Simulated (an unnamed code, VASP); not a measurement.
**CaO in VASP and in the unnamed code**

File INCAR:

```
SYSTEM = CaO
PREC = Accurate
ENCUT = 520
EDIFF = 1E-6
ISMEAR = -1
SIGMA = 0.05
LREAL = .FALSE.
LASPH = .TRUE.
NELM = 60
ALGO = Normal
ISIF = 2
LWAVE = .FALSE.
LCHARG = .TRUE.
GGA = PE
LELF = .TRUE.
LVHAR = .TRUE.
NBANDS = 24
```

File KPOINTS:

```
regular mesh
0
G
  11 11 11
  0 0 0
```

File POSCAR:

```
CaO
1.0
   -1.6450956425      1.6450956425      8.3984307060
    1.6450956425     -1.6450956425      8.3984307060
    1.6450956425      1.6450956425     -8.3984307060
Ca O
2 2
Direct
    0.6795970000      0.6795970000      0.0000000000
    0.3204030000      0.3204030000      0.0000000000
    0.8181860000      0.8181860000      0.0000000000
    0.1818140000      0.1818140000      0.0000000000
```

The input input.yaml:

```yaml
crystal:
  lattice:
    - [-1.6450956425, 1.6450956425, 8.398430706]
    - [1.6450956425, -1.6450956425, 8.398430706]
    - [1.6450956425, 1.6450956425, -8.398430706]
  atoms:
    - { symbol: Ca, position: [0.679597, 0.679597, 0.0] }
    - { symbol: Ca, position: [0.320403, 0.320403, 0.0] }
    - { symbol: O, position: [0.818186, 0.818186, 0.0] }
    - { symbol: O, position: [0.181814, 0.181814, 0.0] }
hamiltonian:
  xc: pbe
  pseudopotentials: { kind: paw }
kpoints:
  mp_grid: { grid: [11, 11, 11] }
scf:
  occupations: { method: fermi_dirac, width: 0.05 }
output:
  forces: true
  stress: true
  eigenvalues: true
```

Alike in both runs: task single point; functional PBE; k mesh 11 × 11 × 11; occupations fermi-dirac, width 0.05 eV; no spin polarisation.

```csv
,VASP,unnamed code
version,VASP 6.6.1,unnamed code
potentials or method,"VASP PAW PBE potentials, release 64 (Ca_sv, O)",unnamed-code PAW
plane-wave cutoff (eV),520,420
valence electrons in the cell,32,32
```

VASP gave:

* gap on the k mesh at the Fermi level (eV): 2.08
* least direct gap on the mesh (eV): 2.08
* pressure (GPa): 2.5
* traceless stress, the component that is largest in VASP (GPa): -1.13
* rms of the force components (eV/Å): 0.107

Task: Estimate the unnamed code's values.

Result: gap on the k mesh at the Fermi level (eV): 2.09; least direct gap on the mesh (eV): 2.09; pressure (GPa): 2.1; traceless stress, the component that is largest in VASP (GPa): -0.90; rms of the force components (eV/Å): 0.087.

Atom by atom the forces differ by 0.020 eV/Å (rms over components).

Noted on the unnamed code's run: odd divisions of the mesh miss points on the zone boundary, where band edges often lie, so the gap on the mesh can be too wide.

Run times:

|  | VASP | unnamed code |
| --- | --- | --- |
| wall time | not given | 10 s |
| run on | 1 core | 2 threads |
| processor | Intel Xeon 6975P-C (Granite Rapids) | Intel Xeon at 2.5 GHz (Skylake/Cascade Lake) |
| launch command | `mpirun -np 1 vasp_std > vasp.out` | `dft run input.yaml --threads 2 --pin off --max-ram 5120MiB --backend cpu --events-out ev --progress --plain --runs-dir out` |

Each time is that of a single run on a shared host, so it is rough. A time includes anything else that the run computed. The unnamed code was a development build.
